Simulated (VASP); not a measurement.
# SiGe3 (P-4m2) in VASP: single point with HSE06

Aim: the single point of SiGe3 with HSE06.

All numbers are computed with VASP 6.6.1; they aren't measurements. Logs are shortened: lines on timing, memory, paths and dates and some standing lists are left out, and cuts for length are marked.

### 1 The cell of the first run

The structure is tetragonal, space group P-4m2 (No. 115). Conventional cell: a = 4.074 Å, b = 4.074 Å, c = 5.741 Å, α = 90.00°, β = 90.00°, γ = 90.00°. Si (site symmetry -4m2) has 4 Ge at 2.47 Å within 3.3 Å. Within 3.3 Å of Ge (site symmetry 2mm) lie 2 Si at 2.47 Å and 2 Ge at 2.51 Å. Ge (site symmetry -4m2) has 4 Ge at 2.51 Å within 3.3 Å.

### 2 Single point, HSE06 (strain +2.6%)

POSCAR reads:

```
SiGe3
1.0
    4.0739192859      0.0000000000      0.0000000000
    0.0000000000      4.0739192859      0.0000000000
    0.0000000000      0.0000000000      5.7405163208
Si Ge
1 3
Direct
    0.0000000000      0.0000000000      0.0000000000
    0.0000000000      0.5000000000      0.2442925744
    0.5000000000      0.5000000000      0.5000000000
    0.5000000000      0.0000000000      0.7557074256
```

INCAR.step1 reads:

```
SYSTEM = SiGe3
PREC     = Accurate       ! precision mode
ENCUT    = 520            ! plane-wave cutoff, eV
EDIFF    = 1E-5           ! SCF threshold, eV
ISMEAR   = -1             ! smearing method
SIGMA    = 0.02           ! smearing width, eV
LREAL    = .False.        ! projectors in reciprocal space
LASPH    = .True.         ! aspherical terms in the spheres
NELM     = 100            ! most SCF steps
ALGO     = Normal         ! electronic algorithm
ISIF     = 2              ! what is computed and relaxed
LWAVE    = .True.         ! write WAVECAR
NBANDS   = 31             ! bands
GGA      = PE             ! functional
KPAR     = 4
```

INCAR.step2 reads:

```
SYSTEM = SiGe3
PREC     = Accurate       ! precision mode
ENCUT    = 520            ! plane-wave cutoff, eV
EDIFF    = 1E-6           ! SCF threshold, eV
ISMEAR   = -1             ! smearing method
SIGMA    = 0.02           ! smearing width, eV
LREAL    = .False.        ! projectors in reciprocal space
LASPH    = .True.         ! aspherical terms in the spheres
NELM     = 100            ! most SCF steps
ALGO     = Normal         ! electronic algorithm
ISIF     = 2              ! what is computed and relaxed
LWAVE    = .False.        ! write WAVECAR
LCHARG   = .True.         ! write CHGCAR
GGA      = PE             ! functional
LHFCALC  = .True.         ! exact exchange
HFSCREEN = 0.2079         ! screening, 1/A
PRECFOCK = Normal       
LVHAR    = .True.       
NBANDS   = 31             ! bands
ISTART   = 1            
KPAR     = 4
```

KPOINTS reads:

```
regular mesh
0
Gamma
  4 4 4
  0 0 0
```

Potentials or basis: VASP PAW PBE potentials, release 64 (Si, Ge_d).

The run is started by

```sh
cat potpaw_PBE.64/Si/POTCAR potpaw_PBE.64/Ge_d/POTCAR > POTCAR
cp INCAR.step1 INCAR
mpirun -np 4 vasp_std > vasp.out
cp INCAR.step2 INCAR
mpirun -np 4 vasp_std > vasp.out
```

OUTCAR:

```text
SYSTEM = SiGe3
   PREC = Accurate
   ENCUT = 520
   EDIFF = 1E-6
   ISMEAR = -1
   LREAL = .False.
   LASPH = .True.
   NELM = 100
   ISIF = 2
   GGA = PE
   LHFCALC = .True.
   HFSCREEN = 0.2079
   PRECFOCK = Normal
   ISTART = 1

 ion  position               nearest neighbor table
   1  0.000  0.000  0.000-   2 2.47   4 2.47   2 2.47   4 2.47
   2  0.000  0.500  0.244-   1 2.47   1 2.47   3 2.51   3 2.51
   3  0.500  0.500  0.500-   2 2.51   4 2.51   4 2.51   2 2.51
   4  0.500  0.000  0.756-   1 2.47   1 2.47   3 2.51   3 2.51

  LATTYP: Found a simple tetragonal cell.
 ALAT       =     4.0739192859
 C/A-ratio  =     1.4090893604

  Lattice vectors:

 A1 = (   4.0739192859,   0.0000000000,   0.0000000000)
 A2 = (   0.0000000000,   4.0739192859,   0.0000000000)
 A3 = (   0.0000000000,   0.0000000000,   5.7405163208)

Analysis of symmetry for initial positions (statically):
=====================================================================
 Subroutine PRICEL returns:
 Original cell was already a primitive cell.

 Routine SETGRP: Setting up the symmetry group for a
 simple tetragonal supercell.

 Subroutine GETGRP returns: Found  8 space group operations
 (whereof  8 operations were pure point group operations)
 out of a pool of 16 trial point group operations.

The static configuration has the point symmetry D_2d.

Analysis of symmetry for dynamics (positions and initial velocities):
=====================================================================
 Subroutine PRICEL returns:
 Original cell was already a primitive cell.

 Routine SETGRP: Setting up the symmetry group for a
 simple tetragonal supercell.

 Subroutine GETGRP returns: Found  8 space group operations
 (whereof  8 operations were pure point group operations)
 out of a pool of 16 trial point group operations.

The dynamic configuration has the point symmetry D_2d.

 Subroutine INISYM returns: Found  8 space group operations
 (whereof  8 operations are pure point group operations),
 and found     1 'primitive' translations

----------------------------------------------------------------------------------------

[... 90 lines left out ...]
   LREAL  =      F    real-space projection
   EDIFFG = 0.1E-04   stopping-criterion for IOM
   NSW    =      0    number of steps for IOM
   IBRION =     -1    ionic relax: 0-MD 1-quasi-New 2-CG
   NFREE  =      0    steps in history (QN), initial steepest desc. (CG)
   ISIF   =      2    stress and relaxation
   ISYM   =      3    0-nonsym 1-usesym 2-fastsym
   POTIM  = 0.5000    time-step for ionic-motion
   TEBEG  =    0.0;   TEEND  =   0.0 temperature during run
   PSTRESS=    0.0 pullay stress
   NELECT =      46.0000    total number of electrons
   NUPDOWN=      -1.0000    fix difference up-down
   EMIN   =  10.00;   EMAX   =-10.00  energy-range for DOS
   EFERMI =   0.00;   METHOD = LEGACY
   ISMEAR =    -1;   SIGMA  =   0.02  broadening in eV -4-tet -1-fermi 0-gaus
   EFERMI_NEDOS =   21; number of points for ismear=-14 and -15
   IALGO  =     38    algorithm
   IMIX   =      1    mixing-type and parameters
     AMIX     =   0.40;   BMIX     =  1.00
     AMIX_MAG =   1.60;   BMIX_MAG =  1.00
  volume/ion in A,a.u.               =      23.82       160.74
  Fermi-wavevector in a.u.,A,eV,Ry     =   1.284307  2.426988 22.442054  1.649444
  Thomas-Fermi vector in A             =   2.416508
   LORBIT       =      0    0 simple, 1 ext, 2 COOP (PROOUT), +10 PAW based schemes
   GGA     = PE    functional components
   LHFCALC =     T    Hartree Fock is set to
   PRECFOCK=normal    Normal, Fast or Accurate (Low or Medium for compatibility)
   ENCUT4O =  -1.0   cutoff for four orbital integrals eV
   NKREDX  =     1    reduce k-point grid by
   NKREDY  =     1    reduce k-point grid by
   NKREDZ  =     1    reduce k-point grid by
   AEXX    =    0.2500 exact exchange contribution
   HFSCREEN=    0.2079 screening length (either q_TF or 0.3 A-1)
   HFSCREENC=   0.2079 screening length for correlation (either q_TF or 0.3 A-1)
   ENCUTFOCK=  -1.0 apply spherical cutoff to Coloumb kernel
   IVDW    =     0    specifies the selected vdW correction
   LEPSILON=     F    determine dielectric tensor
   LRPA    =     F    only Hartree local field effects (RPA)
 non-spin polarized calculation
  energy-cutoff  :      520.00
  volume of cell :       95.27
 maximum number of plane-waves:      2596
  NGX = 24; NGY = 24; NGZ = 36

 number of electron      45.9999960 magnetization

 Free energy of the ion-electron system (eV)
  ---------------------------------------------------
  ext. energy  EPLUGINS =         0.00000000
  ---------------------------------------------------
  free energy    TOTEN  =       -22.00310536 eV

  energy without entropy =      -22.00310535  energy(sigma->0) =      -22.00310535

 E-fermi :   4.4570     XC(G=0):  -7.8599

 val. band max:        4.1248324728   @ k =   0.0000   0.0000   0.0000
 cond. band min:       4.7924496497   @ k =   0.5000   0.0000   0.5000
 fundamental gap:      0.6676171769
 Fermi energy:         4.4569915774

 k-point     1 :       0.0000    0.0000    0.0000
  band No.  band energies     occupation
      1     -23.6351      2.00000
      2     -23.6351      2.00000
      3     -23.5884      2.00000
      4     -23.5806      2.00000
      5     -23.5484      2.00000
      6     -23.4911      2.00000
[... 601 lines left out ...]
     30       9.4555      0.00000
     31       9.5836      0.00000

------------------------ aborting loop because EDIFF is reached ----------------------------------------

  FORCE on cell =-STRESS in cart. coord.  units (eV):
  Direction    XX          YY          ZZ          XY          YZ          ZX
  --------------------------------------------------------------------------------------
  -------------------------------------------------------------------------------------
  Total       -2.7552422     -2.7552422     -3.3188465      0.0000000      0.0000000      0.0000000
  in kB      -46.3334418    -46.3334418    -55.8112765      0.0000000      0.0000000      0.0000000
  external PRESSURE =     -49.4927200 kB  Pullay stress =       0.0000000 kB

 VOLUME and BASIS-vectors are now :
 -----------------------------------------------------------------------------
  energy-cutoff  :      520.00
  volume of cell :       95.27
      direct lattice vectors                 reciprocal lattice vectors
     4.073919286  0.000000000  0.000000000     0.245463871  0.000000000  0.000000000
     0.000000000  4.073919286  0.000000000     0.000000000  0.245463871  0.000000000
     0.000000000  0.000000000  5.740516321     0.000000000  0.000000000  0.174200358

 POSITION                                       TOTAL-FORCE (eV/Angst)
 -----------------------------------------------------------------------------------
      0.00000      0.00000      0.00000         0.000000      0.000000      0.000000
      0.00000      2.03696      1.40237         0.000000      0.000000     -0.015164
      2.03696      2.03696      2.87026        -0.000000      0.000000      0.000000
      2.03696      0.00000      4.33815        -0.000000      0.000000      0.015164
 -----------------------------------------------------------------------------------
    total drift:                                0.000003      0.000000      0.000005

  FREE ENERGIE OF THE ION-ELECTRON SYSTEM (eV)
  ---------------------------------------------------
  free  energy   TOTEN  =       -22.0031053553 eV

  energy  without entropy=      -22.0031053530  energy(sigma->0) =      -22.00310535
```

OSZICAR.step1:

```text
N       E                     dE             d eps       ncg     rms          rms(c)
DAV:   1     0.400980307796E+03    0.40098E+03   -0.22621E+04  1290   0.362E+03
DAV:   2     0.517795020028E+02   -0.34920E+03   -0.33425E+03  1116   0.806E+02
DAV:   3    -0.151421277310E+02   -0.66922E+02   -0.66066E+02  1298   0.192E+02
DAV:   4    -0.187973360780E+02   -0.36552E+01   -0.36496E+01  1298   0.506E+01
DAV:   5    -0.188808331473E+02   -0.83497E-01   -0.83491E-01  1279   0.878E+00    0.465E+00
DAV:   6    -0.187687155944E+02    0.11212E+00   -0.68307E-02  1411   0.261E+00    0.278E+00
DAV:   7    -0.187114239993E+02    0.57292E-01   -0.11378E-01  1179   0.305E+00    0.208E-01
DAV:   8    -0.187142386425E+02   -0.28146E-02   -0.13873E-02  1421   0.264E+00    0.119E-01
DAV:   9    -0.187152233491E+02   -0.98471E-03   -0.13725E-03  1608   0.115E+00    0.625E-02
DAV:  10    -0.187155588309E+02   -0.33548E-03   -0.42898E-04  1513   0.233E-01    0.235E-02
DAV:  11    -0.187155997807E+02   -0.40950E-04   -0.98847E-05  1300   0.367E-01    0.862E-03
DAV:  12    -0.187156028360E+02   -0.30553E-05   -0.11085E-05   748   0.321E-02
   1 F= -.18715603E+02 E0= -.18714790E+02  d E =-.162487E-02
```

Run time: 54 min. Hardware: 4 MPI ranks of AMD EPYC 7R43 (Zen 3), shared host; peak memory 0.33 GiB.

What came out:

| Property | Result |
| --- | --- |
| Free energy | -22.0031 eV |
| Pressure | -4.9 GPa |
| Largest force | 0.015 eV/Å |
| Band gap on the k mesh | 0.67 eV (least direct gap 0.83 eV) |

Forces on the atoms (eV/Å):
```
Si   0.000  0.000  0.000
Ge   0.000  0.000 -0.015
Ge   0.000  0.000  0.000
Ge   0.000  0.000  0.015
```

Stress tensor (GPa, compression positive):
```
-4.63  0.00  0.00
 0.00 -4.63  0.00
 0.00  0.00 -5.58
```

Levels at points of the mesh, in eV from the valence-band top:
| k point | band 21 | band 22 | band 23 | band 24 | band 25 | band 26 |
| --- | --- | --- | --- | --- | --- | --- |
| (0.00, 0.00, 0.00) | -0.02 | -0.02 | 0.00 | 0.83 | 1.30 | 1.46 |
| (0.50, 0.00, 0.00) | -3.74 | -1.68 | -1.33 | 2.50 | 2.77 | 5.33 |
| (0.50, 0.50, 0.00) | -3.02 | -3.02 | -2.94 | 1.14 | 1.32 | 1.32 |
| (0.00, 0.00, 0.50) | -2.18 | -1.85 | -1.85 | 1.46 | 1.81 | 3.40 |
| (0.50, 0.00, 0.50) | -1.37 | -1.32 | -1.21 | 0.67 | 1.07 | 4.13 |
| (0.50, 0.50, 0.50) | -3.87 | -3.84 | -3.84 | 4.92 | 4.92 | 5.10 |

Caveat: the cell differs from its parent crystal (strain +2.6%); the cell stands under tension; the PAW data sets were made with another functional, which shifts forces and pressure a little. A k mesh can miss the band edges.
